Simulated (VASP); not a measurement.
# PrGa2Sb3 (P-4m2) in VASP: further runs

Runs on PrGa2Sb3. Level: PBE. Tasks: single point, relaxation of cell and atoms.

All numbers are computed with VASP 6.6.1; they aren't measurements. Logs are shortened: lines on timing, memory, paths and dates and some standing lists are left out, and cuts for length are marked.

## (1) The cell of the first run

It takes space group P-4m2 (No. 115, tetragonal). The conventional cell has a = 4.126 Å, b = 4.126 Å, c = 9.107 Å, α = 90.00°, β = 90.00°, γ = 90.00°. Pr (site symmetry -4m2) has 4 Sb at 2.92 Å and 4 Ga at 3.16 Å within 3.8 Å. Within 4.2 Å of Ga (site symmetry 2mm) lie 7 Sb at 3.12 to 3.21 Å and 2 Pr at 3.16 Å and 4 Ga at 4.13 Å. Sb (site symmetry -4m2) has 4 Pr at 2.92 Å and 4 Ga at 3.16 Å within 3.8 Å. Within 4.2 Å of Sb (site symmetry 2mm) lie 5 Ga at 3.12 to 3.21 Å and 10 Sb at 3.61 to 4.13 Å and 2 Pr at 4.06 Å.

The cell was generated, and may not be a known phase.

## (2) Single point, PBE

File INCAR:

```
PREC = Accurate
ENCUT = 500
EDIFF = 1E-6
ISMEAR = 0
SIGMA = 0.1
LREAL = False
LASPH = True
NELM = 200
ALGO = Normal
ISIF = 2
LWAVE = False
LCHARG = False
GGA = PE
NBANDS = 35
GGA_COMPAT = False
LMAXMIX = 6
```

File KPOINTS:

```
Automatic mesh
0
Gamma
  4 4 2
```

File POSCAR:

```
PrGa2Sb3
1.0
    4.1261000300      0.0000000000      0.0000000000
    0.0000000000      4.1261000300      0.0000000000
    0.0000000000      0.0000000000      9.1069699300
Pr Ga Sb
1 2 3
Direct
    0.0000000000      0.0000000000      0.0000000000
    0.0000000000      0.5000000000      0.7365000200
    0.5000000000      0.0000000000      0.2634999800
    0.5000000000      0.5000000000      0.0000000000
    0.0000000000      0.5000000000      0.3835000100
    0.5000000000      0.0000000000      0.6164999900
```

Potentials or basis: VASP PAW PBE potentials, release 64 (Pr_3, Ga_d, Sb), 4f in core.

Run with:

```console
cat potpaw_PBE.64/Pr_3/POTCAR potpaw_PBE.64/Ga_d/POTCAR potpaw_PBE.64/Sb/POTCAR > POTCAR
mpirun -np 1 vasp_std > vasp.out
```

OUTCAR:

```text
PREC = Accurate
   ENCUT = 500
   EDIFF = 1E-6
   ISMEAR = 0
   LREAL = False
   LASPH = True
   NELM = 200
   ISIF = 2
   GGA = PE

 ion  position               nearest neighbor table
   1  0.000  0.000  0.000-   4 2.92   4 2.92   4 2.92   4 2.92   3 3.16   3 3.16   2 3.16   2 3.16

   2  0.000  0.500  0.737-   6 3.12   6 3.12   6 3.12   6 3.12   4 3.16   4 3.16   1 3.16   1 3.16
                             5 3.21
   3  0.500  0.000  0.263-   5 3.12   5 3.12   5 3.12   5 3.12   4 3.16   1 3.16   1 3.16   4 3.16
                             6 3.21
   4  0.500  0.500  0.000-   1 2.92   1 2.92   1 2.92   1 2.92   3 3.16   3 3.16   2 3.16   2 3.16

   5  0.000  0.500  0.384-   3 3.12   3 3.12   3 3.12   3 3.12   2 3.21   6 3.61   6 3.61   6 3.61
                             6 3.61
   6  0.500  0.000  0.616-   2 3.12   2 3.12   2 3.12   2 3.12   3 3.21   5 3.61   5 3.61   5 3.61
                             5 3.61

  LATTYP: Found a simple tetragonal cell.
 ALAT       =     4.1261000300
 C/A-ratio  =     2.2071616936

  Lattice vectors:

 A1 = (   4.1261000300,   0.0000000000,   0.0000000000)
 A2 = (   0.0000000000,   4.1261000300,   0.0000000000)
 A3 = (   0.0000000000,   0.0000000000,   9.1069699300)

Analysis of symmetry for initial positions (statically):
=====================================================================
 Subroutine PRICEL returns:
 Original cell was already a primitive cell.

 Routine SETGRP: Setting up the symmetry group for a
 simple tetragonal supercell.

 Subroutine GETGRP returns: Found  8 space group operations
 (whereof  8 operations were pure point group operations)
 out of a pool of 16 trial point group operations.

The static configuration has the point symmetry D_2d.

Analysis of symmetry for dynamics (positions and initial velocities):
=====================================================================
 Subroutine PRICEL returns:
 Original cell was already a primitive cell.

 Routine SETGRP: Setting up the symmetry group for a
 simple tetragonal supercell.

 Subroutine GETGRP returns: Found  8 space group operations
 (whereof  8 operations were pure point group operations)
 out of a pool of 16 trial point group operations.

The dynamic configuration has the point symmetry D_2d.

 Subroutine INISYM returns: Found  8 space group operations
 (whereof  8 operations are pure point group operations),
 and found     1 'primitive' translations

----------------------------------------------------------------------------------------

                                     Primitive cell

  volume of cell :     155.0434

  direct lattice vectors                    reciprocal lattice vectors
     4.126100030  0.000000000  0.000000000     0.242359611  0.000000000  0.000000000
     0.000000000  4.126100030  0.000000000     0.000000000  0.242359611  0.000000000
     0.000000000  0.000000000  9.106969930     0.000000000  0.000000000  0.109806007

  length of vectors
     4.126100030  4.126100030  9.106969930     0.242359611  0.242359611  0.109806007

  position of ions in fractional coordinates (direct lattice)
     0.000000000  0.000000000  0.000000000
     0.000000000  0.500000000  0.736500020
     0.500000000  0.000000000  0.263499980
     0.500000000  0.500000000  0.000000000
     0.000000000  0.500000000  0.383500010
     0.500000000  0.000000000  0.616499990

  ion indices of the primitive-cell ions
   primitive index   ion index
                 1           1
                 2           2
                 3           3
                 4           4
                 5           5
                 6           6

----------------------------------------------------------------------------------------

 KPOINTS: Automatic mesh

Automatic generation of k-mesh.
 Grid dimensions read from file:
 generate k-points for:    4    4    2

 Generating k-lattice:

  Cartesian coordinates                     Fractional coordinates (reciprocal lattice)
     0.060589903  0.000000000  0.000000000     0.250000000  0.000000000  0.000000000
     0.000000000  0.060589903  0.000000000     0.000000000  0.250000000  0.000000000
     0.000000000  0.000000000  0.054903003     0.000000000  0.000000000  0.500000000

  Length of vectors
     0.060589903  0.060589903  0.054903003

  Shift w.r.t. Gamma in fractional coordinates (k-lattice)
     0.000000000  0.000000000  0.000000000

 Subroutine IBZKPT returns following result:
 ===========================================

 Found     12 irreducible k-points:

 Following reciprocal coordinates:
            Coordinates               Weight
  0.000000  0.000000  0.000000      1.000000
  0.250000  0.000000  0.000000      4.000000
  0.500000  0.000000  0.000000      2.000000
  0.250000  0.250000  0.000000      4.000000
  0.500000  0.250000  0.000000      4.000000
  0.500000  0.500000  0.000000      1.000000
  0.000000  0.000000  0.500000      1.000000
  0.250000  0.000000  0.500000      4.000000
  0.500000  0.000000  0.500000      2.000000
  0.250000  0.250000  0.500000      4.000000
  0.500000  0.250000  0.500000      4.000000
  0.500000  0.500000  0.500000      1.000000
   k-points           NKPTS =     12   k-points in BZ     NKDIM =     12   number of bands    NBANDS=     35
   number of dos      NEDOS =    301   number of ions     NIONS =      6
   total plane-waves  NPLWV =  63000
   dimension x,y,z NGX =    30 NGY =   30 NGZ =   70
   dimension x,y,z NGXF=    60 NGYF=   60 NGZF=  140
   ions per type =               1   2   3
   NGX,Y,Z   is equivalent  to a cutoff of  12.09, 12.09, 12.78 a.u.
   NGXF,Y,Z  is equivalent  to a cutoff of  24.17, 24.17, 25.56 a.u.
 SYSTEM =  unknown system
   PREC   = accura    normal or accurate (medium, high low for compatibility)
   ISTART =      0    job   : 0-new  1-cont  2-samecut
   ICHARG =      2    charge: 1-file 2-atom 10-const
   ISPIN  =      1    spin polarized calculation?
   LNONCOLLINEAR =      F non collinear calculations
   LSORBIT =      F    spin-orbit coupling
   LASPH  =      T    aspherical Exc in radial PAW
   ENCUT  =  500.0 eV  36.75 Ry    6.06 a.u.   7.52  7.52 16.60*2*pi/ulx,y,z
   NELM   =    200;   NELMIN=  2; NELMDL= -5     # of ELM steps
   EDIFF  = 0.1E-05   stopping-criterion for ELM
   LREAL  =      F    real-space projection
   EDIFFG = 0.1E-04   stopping-criterion for IOM
   NSW    =      0    number of steps for IOM
   IBRION =     -1    ionic relax: 0-MD 1-quasi-New 2-CG
   NFREE  =      0    steps in history (QN), initial steepest desc. (CG)
   ISIF   =      2    stress and relaxation
   ISYM   =      2    0-nonsym 1-usesym 2-fastsym
   POTIM  = 0.5000    time-step for ionic-motion
   TEBEG  =    0.0;   TEEND  =   0.0 temperature during run
   PSTRESS=    0.0 pullay stress
   NELECT =      52.0000    total number of electrons
   NUPDOWN=      -1.0000    fix difference up-down
   EMIN   =  10.00;   EMAX   =-10.00  energy-range for DOS
   EFERMI =   0.00;   METHOD = LEGACY
   ISMEAR =     0;   SIGMA  =   0.10  broadening in eV -4-tet -1-fermi 0-gaus
   EFERMI_NEDOS =   21; number of points for ismear=-14 and -15
   IALGO  =     38    algorithm
   IMIX   =      4    mixing-type and parameters
     AMIX     =   0.40;   BMIX     =  1.00
     AMIX_MAG =   1.60;   BMIX_MAG =  1.00
  volume/ion in A,a.u.               =      25.84       174.38
  Fermi-wavevector in a.u.,A,eV,Ry     =   1.137430  2.149432 17.602507  1.293748
  Thomas-Fermi vector in A             =   2.274135
   LORBIT       =      0    0 simple, 1 ext, 2 COOP (PROOUT), +10 PAW based schemes
   GGA     = PE    functional components
   LHFCALC =     F    Hartree Fock is set to
   AEXX    =    0.0000 exact exchange contribution
   IVDW    =     0    specifies the selected vdW correction
   LEPSILON=     F    determine dielectric tensor
   LRPA    =     F    only Hartree local field effects (RPA)
 non-spin polarized calculation
 Gauss-broadening in eV      SIGMA  =   0.10
  energy-cutoff  :      500.00
  volume of cell :      155.04
 maximum number of plane-waves:      3962
   NGX = 15   NGY = 15   NGZ = 33

 number of electron      51.9999991 magnetization

 Free energy of the ion-electron system (eV)
  ---------------------------------------------------
  ext. energy  EPLUGINS =         0.00000000
  ---------------------------------------------------
  free energy    TOTEN  =       -23.40247774 eV

  energy without entropy =      -23.38811118  energy(sigma->0) =      -23.39529446

 E-fermi :   6.4183     XC(G=0): -10.1966

 val. band max:        6.3154387952   @ k =   0.2500   0.0000   0.0000
 cond. band min:       6.4356465032   @ k =   0.2500   0.2500   0.5000
 fundamental gap:      0.1202077080
 Fermi energy:         6.4183079117

 k-point     1 :       0.0000    0.0000    0.0000
  band No.  band energies     occupation
      1     -29.7871      2.00000
      2     -11.9486      2.00000
      3     -11.9043      2.00000
      4     -11.9043      2.00000
      5      -8.4584      2.00000
      6      -8.4574      2.00000
[... 27 lines left out ...]
     34      10.1011      0.00000
     35      10.1199      0.00000

 k-point     2 :       0.2500    0.0000    0.0000
  band No.  band energies     occupation
      1     -29.7787      2.00000
      2     -12.1352      2.00000
      3     -11.9253      2.00000
      4     -11.8555      2.00000
      5      -8.4549      2.00000
      6      -8.4524      2.00000
[... 27 lines left out ...]
     34      10.3001      0.00000
     35      10.9136      0.00000

 k-point     3 :       0.5000    0.0000    0.0000
  band No.  band energies     occupation
      1     -29.7702      2.00000
      2     -12.3466      2.00000
      3     -11.9022      2.00000
      4     -11.8058      2.00000
      5      -8.4556      2.00000
      6      -8.4506      2.00000
[... 27 lines left out ...]
     34       9.7800      0.00000
     35      10.8372      0.00000

 k-point     4 :       0.2500    0.2500    0.0000
  band No.  band energies     occupation
      1     -29.7693      2.00000
      2     -12.0930      2.00000
      3     -12.0513      2.00000
      4     -11.9056      2.00000
      5      -8.4508      2.00000
      6      -8.4504      2.00000
[... 27 lines left out ...]
     34      10.0674      0.00000
     35      10.5285      0.00000

 k-point     5 :       0.5000    0.2500    0.0000
  band No.  band energies     occupation
      1     -29.7599      2.00000
      2     -12.2733      2.00000
      3     -12.0073      2.00000
      4     -11.8863      2.00000
      5      -8.4554      2.00000
      6      -8.4501      2.00000
[... 27 lines left out ...]
     34      10.2586      0.00000
     35      11.3584      0.00000

 k-point     6 :       0.5000    0.5000    0.0000
  band No.  band energies     occupation
      1     -29.7495      2.00000
      2     -12.1967      2.00000
      3     -12.1967      2.00000
      4     -11.8708      2.00000
      5      -8.4583      2.00000
      6      -8.4528      2.00000
[... 27 lines left out ...]
     34      10.4046      0.00000
     35      11.5096      0.00000

 k-point     7 :       0.0000    0.0000    0.5000
  band No.  band energies     occupation
      1     -29.7871      2.00000
      2     -11.9488      2.00000
      3     -11.9043      2.00000
      4     -11.9043      2.00000
      5      -8.4603      2.00000
      6      -8.4552      2.00000
[... 27 lines left out ...]
     34       9.9045      0.00000
     35      10.7892      0.00000

 k-point     8 :       0.2500    0.0000    0.5000
  band No.  band energies     occupation
      1     -29.7787      2.00000
      2     -12.1352      2.00000
      3     -11.9255      2.00000
      4     -11.8555      2.00000
      5      -8.4565      2.00000
      6      -8.4509      2.00000
[... 27 lines left out ...]
     34      10.1411      0.00000
     35      10.9766      0.00000

 k-point     9 :       0.5000    0.0000    0.5000
  band No.  band energies     occupation
      1     -29.7703      2.00000
      2     -12.3465      2.00000
      3     -11.9023      2.00000
      4     -11.8058      2.00000
      5      -8.4525      2.00000
      6      -8.4525      2.00000
[... 27 lines left out ...]
     34       9.9009      0.00000
     35      10.1673      0.00000

 k-point    10 :       0.2500    0.2500    0.5000
  band No.  band energies     occupation
      1     -29.7693      2.00000
      2     -12.0930      2.00000
      3     -12.0513      2.00000
      4     -11.9057      2.00000
      5      -8.4540      2.00000
      6      -8.4471      2.00000
[... 27 lines left out ...]
     34      10.1375      0.00000
     35      10.4482      0.00000

 k-point    11 :       0.5000    0.2500    0.5000
  band No.  band energies     occupation
      1     -29.7599      2.00000
      2     -12.2733      2.00000
      3     -12.0073      2.00000
      4     -11.8863      2.00000
      5      -8.4534      2.00000
      6      -8.4507      2.00000
[... 27 lines left out ...]
     34      10.6075      0.00000
     35      11.2661      0.00000

 k-point    12 :       0.5000    0.5000    0.5000
  band No.  band energies     occupation
      1     -29.7494      2.00000
      2     -12.1967      2.00000
      3     -12.1967      2.00000
      4     -11.8708      2.00000
      5      -8.4557      2.00000
      6      -8.4502      2.00000
[... 27 lines left out ...]
     34      10.5771      0.00000
     35      11.3369      0.00000

------------------------ aborting loop because EDIFF is reached ----------------------------------------

  FORCE on cell =-STRESS in cart. coord.  units (eV):
  Direction    XX          YY          ZZ          XY          YZ          ZX
  --------------------------------------------------------------------------------------
  -------------------------------------------------------------------------------------
  Total        6.3963341      6.3963341     -2.4195131      0.0000000      0.0000000      0.0000000
  in kB       66.0979999     66.0979999    -25.0025991      0.0000000      0.0000000      0.0000000
  external PRESSURE =      35.7311336 kB  Pullay stress =       0.0000000 kB

 VOLUME and BASIS-vectors are now :
 -----------------------------------------------------------------------------
  energy-cutoff  :      500.00
  volume of cell :      155.04
      direct lattice vectors                 reciprocal lattice vectors
     4.126100030  0.000000000  0.000000000     0.242359611  0.000000000  0.000000000
     0.000000000  4.126100030  0.000000000     0.000000000  0.242359611  0.000000000
     0.000000000  0.000000000  9.106969930     0.000000000  0.000000000  0.109806007

 POSITION                                       TOTAL-FORCE (eV/Angst)
 -----------------------------------------------------------------------------------
      0.00000      0.00000      0.00000         0.000000      0.000000      0.000000
      0.00000      2.06305      6.70728        -0.000000     -0.000000     -0.935534
      2.06305      0.00000      2.39969         0.000000     -0.000000      0.935534
      2.06305      2.06305      0.00000         0.000000      0.000000      0.000000
      0.00000      2.06305      3.49252        -0.000000     -0.000000     -0.418326
      2.06305      0.00000      5.61445         0.000000     -0.000000      0.418326
 -----------------------------------------------------------------------------------
    total drift:                                0.000000      0.000000     -0.000000

  FREE ENERGIE OF THE ION-ELECTRON SYSTEM (eV)
  ---------------------------------------------------
  free  energy   TOTEN  =       -23.4024777384 eV

  energy  without entropy=      -23.3881111773  energy(sigma->0) =      -23.39529446
```

It took 73 s on 1 thread of Intel Xeon Platinum 8259CL at 2.50GHz (Skylake/Cascade Lake), shared host; peak memory 0.27 GiB.

What came out:

```
Free energy            : -23.4025 eV
Pressure               : 3.6 GPa
Largest force          : 0.936 eV/Å
Band gap on the k mesh : zero (bands 26 and 27 overlap by 1.67 eV)
```

Forces on the atoms (eV/Å):
```
Pr   0.000  0.000  0.000
Ga   0.000  0.000 -0.936
Ga   0.000  0.000  0.936
Sb   0.000  0.000  0.000
Sb   0.000  0.000 -0.418
Sb   0.000  0.000  0.418
```

Stress tensor (GPa, compression positive):
```
 6.61  0.00  0.00
 0.00  6.61  0.00
 0.00  0.00 -2.50
```

Levels at points of the mesh, in eV from the Fermi level:
| k point | band 22 | band 23 | band 24 | band 25 | band 26 | band 27 | band 28 | band 29 | band 30 | band 31 |
| --- | --- | --- | --- | --- | --- | --- | --- | --- | --- | --- |
| (0.00, 0.00, 0.00) | -1.68 | -1.35 | -1.35 | -0.59 | -0.59 | 0.11 | 0.11 | 1.94 | 2.41 | 2.41 |
| (0.50, 0.00, 0.00) | -2.55 | -1.85 | -1.65 | 0.23 | 0.32 | 0.45 | 1.01 | 1.42 | 2.54 | 2.55 |
| (0.50, 0.50, 0.00) | -3.53 | -2.53 | -2.35 | -2.35 | 0.12 | 0.12 | 0.21 | 0.48 | 0.54 | 0.54 |
| (0.00, 0.00, 0.50) | -1.81 | -0.75 | -0.75 | -0.20 | 0.03 | 0.29 | 0.87 | 0.87 | 1.49 | 1.49 |
| (0.50, 0.00, 0.50) | -2.89 | -2.23 | 0.13 | 0.13 | 0.37 | 0.46 | 0.97 | 1.44 | 2.09 | 2.85 |
| (0.50, 0.50, 0.50) | -3.02 | -2.22 | -2.05 | -2.05 | -1.42 | -1.30 | -1.30 | 2.15 | 2.40 | 2.40 |

Caveat: the k points lie up to 0.38 Å⁻¹ apart, too coarse for converged energies and pressures of a metal; spin-orbit coupling is left out, which moves the levels of the heavy elements; the 4f electrons are frozen in the core, so they carry no moment and show no levels.

(Part 1 of 3 ends here.)

The gap in the log of VASP goes by the Fermi energy; the results here count the filled bands.